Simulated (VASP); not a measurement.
# BaTiO3 (P1) in VASP: further runs, part 2 of 2

VASP 6.6.1. Earlier steps stand in the parts before.

## Step 3: Single point, PBE

INCAR reads:

```
PREC     = Accurate       # precision mode
ENCUT    = 600            # plane-wave cutoff, eV
EDIFF    = 1E-6           # SCF threshold, eV
ISMEAR   = -1             # smearing method
SIGMA    = 0.05           # smearing width, eV
LREAL    = F              # projectors in reciprocal space
LASPH    = T              # aspherical terms in the spheres
NELM     = 120            # most SCF steps
ALGO     = Normal         # electronic algorithm
ISIF     = 2              # what is computed and relaxed
LWAVE    = F              # write WAVECAR
LCHARG   = F              # write CHGCAR
GGA      = PE             # functional
NBANDS   = 51             # bands
GGA_COMPAT= F
```

KPOINTS reads:

```
Automatic mesh
0
Gamma
  5 5 3
```

POSCAR reads:

```
BaTiO3
1.0
   -3.8026815600     -0.0565824300     -0.0218151200
   -0.0219143800     -0.0316798600     -4.1303348800
   -0.1131648500     -7.9735119900     -0.0630727200
Ba Ti O
2 2 6
Direct
    0.0448632200      0.9091655200      0.4951147700
    0.0081490700      0.9218096000      0.0244139700
    0.4571922900      0.5205716900      0.2053866900
    0.5023170900      0.4706432600      0.7622527500
    0.4814408900      0.0399323300      0.2403903200
    0.4562898900      0.0729788900      0.6935651600
    0.5380255000      0.5405856500      0.4498035800
    0.5290554000      0.5579957200      0.0305001400
    0.9820232500      0.4573982800      0.2603804500
    0.0006434100      0.5089190600      0.8381921600
```

Potentials or basis: VASP PAW PBE potentials, release 64 (Ba_sv, Ti_sv, O).

Launch:

```
> cat potpaw_PBE.64/Ba_sv/POTCAR potpaw_PBE.64/Ti_sv/POTCAR potpaw_PBE.64/O/POTCAR > POTCAR
> mpirun -np 1 vasp_std > vasp.out
```

OUTCAR:

```text
PREC = Accurate
   ENCUT = 600
   EDIFF = 1E-6
   ISMEAR = -1
   LREAL = F
   LASPH = T
   NELM = 120
   ISIF = 2
   GGA = PE

 ion  position               nearest neighbor table
   1  0.045  0.909  0.495-   6 2.37   7 2.42   7 2.51   5 2.64   9 2.68   6 2.79   9 2.93   5 3.03
                            10 3.18   3 3.20   7 3.24   7 3.25   4 3.30   4 3.43   4 3.66   3 3.66
   2  0.008  0.922  0.024-  10 2.28   8 2.37   8 2.47   5 2.58   5 2.65   9 2.67   3 2.78  10 2.82
                             9 2.93   3 3.01   6 3.16   8 3.18   8 3.31   4 3.35   3 3.39   4 3.46
   3  0.457  0.521  0.205-   8 1.42   9 1.87   7 1.99   5 2.00   9 2.07   5 2.17   2 2.78   2 3.01
                             1 3.20   2 3.39   2 3.52   1 3.66   1 3.72
   4  0.502  0.471  0.762-   6 1.75  10 1.99  10 2.01   8 2.18   1 3.30   2 3.35   1 3.43   2 3.46
                             2 3.57   2 3.63   1 3.66   1 3.74
   5  0.481  0.040  0.240-   3 2.00   3 2.17   2 2.58   1 2.64   2 2.65   1 3.03
   6  0.456  0.073  0.694-   4 1.75   1 2.37   1 2.79   2 3.16
   7  0.538  0.541  0.450-   3 1.99   1 2.42   1 2.51   1 3.24   1 3.25
   8  0.529  0.558  0.031-   3 1.42   4 2.18   2 2.37   2 2.47   2 3.18   2 3.31
   9  0.982  0.457  0.260-   3 1.87   3 2.07   2 2.67   1 2.68   2 2.93   1 2.93
  10  0.001  0.509  0.838-   4 1.99   4 2.01   2 2.28   2 2.82   1 3.18
[... 1509 lines left out ...]

------------------------ aborting loop because EDIFF is reached ----------------------------------------

  FORCE on cell =-STRESS in cart. coord.  units (eV):
  Direction    XX          YY          ZZ          XY          YZ          ZX
  --------------------------------------------------------------------------------------
  -------------------------------------------------------------------------------------
  Total       26.5216467     50.7947608     18.2012650     -6.2553675     -0.3250054     -0.9624822
  in kB      339.4039975    650.0329730    232.9260390    -80.0514670     -4.1591738    -12.3171204
  external PRESSURE =     407.4543365 kB  Pullay stress =       0.0000000 kB

 VOLUME and BASIS-vectors are now :
 -----------------------------------------------------------------------------
  energy-cutoff  :      600.00
  volume of cell :      125.20
      direct lattice vectors                 reciprocal lattice vectors
    -3.802681560 -0.056582430 -0.021815120    -0.263035552  0.003722344  0.001367041
    -0.021914380 -0.031679860 -4.130334880     0.001360849  0.001896025 -0.242132882
    -0.113164850 -7.973511990 -0.063072720     0.001861172 -0.125449198  0.000952326

 POSITION                                       TOTAL-FORCE (eV/Angst)
 -----------------------------------------------------------------------------------
     -0.24655     -3.97914     -3.78736         2.210520      2.249690     -2.086029
     -0.05395     -0.22433     -3.80910         0.596370     -0.423764     -6.446392
     -1.77321     -1.68001     -2.17306         2.578979    -28.471204      5.114785
     -2.00673     -6.12116     -2.00295        -0.129748      2.078011      0.390650
     -1.85885     -1.94526     -0.19060        -0.215205      1.396377      1.721820
     -1.81521     -5.55828     -0.35513        -1.811598     -3.404739      0.249018
     -2.10869     -3.63408     -2.27291         0.282378     -5.517412      0.787035
     -2.02751     -0.29081     -2.31817        -2.737163     26.002948     -0.748026
     -3.77381     -2.14620     -1.92705        -0.336995      2.120847     -0.806275
     -0.10845     -6.69949     -2.15489        -0.437537      3.969246      1.823413
 -----------------------------------------------------------------------------------
    total drift:                                0.000337     -0.000321     -0.000060

  FREE ENERGIE OF THE ION-ELECTRON SYSTEM (eV)
  ---------------------------------------------------
  free  energy   TOTEN  =       -69.0102371953 eV

  energy  without entropy=      -69.0087079971  energy(sigma->0) =      -69.00947260
```

Wall time 15 min (1 thread of Oxide Virtual Turin-like, shared host); peak memory 0.38 GiB.

What came out:

```yaml
Free_energy: -69.0102 eV
Pressure: 40.7 GPa
Largest_force: 29.042 eV/Å
Band_gap_on_the_k_mesh: 0.38 eV (least direct gap 0.45 eV)
```

Forces in eV/Å, atoms in the order of the input:
```
Ba    2.211   2.250  -2.086
Ba    0.596  -0.424  -6.446
Ti    2.579 -28.471   5.115
Ti   -0.130   2.078   0.391
O    -0.215   1.396   1.722
O    -1.812  -3.405   0.249
O     0.282  -5.517   0.787
O    -2.737  26.003  -0.748
O    -0.337   2.121  -0.806
O    -0.438   3.969   1.823
```

Levels at points of the mesh, in eV from the valence-band top:
```csv
k point,band 37,band 38,band 39,band 40,band 41,band 42,band 43,band 44
"(0.00, 0.00, 0.00)",-1.31,-1.24,-0.55,-0.05,0.40,1.46,2.07,2.25
```

Caveat: atoms lie so close that the PAW spheres overlap strongly, which falsifies energies and pressures; the stress differs along the axes, from 23 to 65 GPa; spin-orbit coupling is left out, which moves the levels of the heavy elements; forces of over 1 eV/Å act on the atoms, so gaps and moduli don't describe the material at rest. A k mesh can miss the band edges.
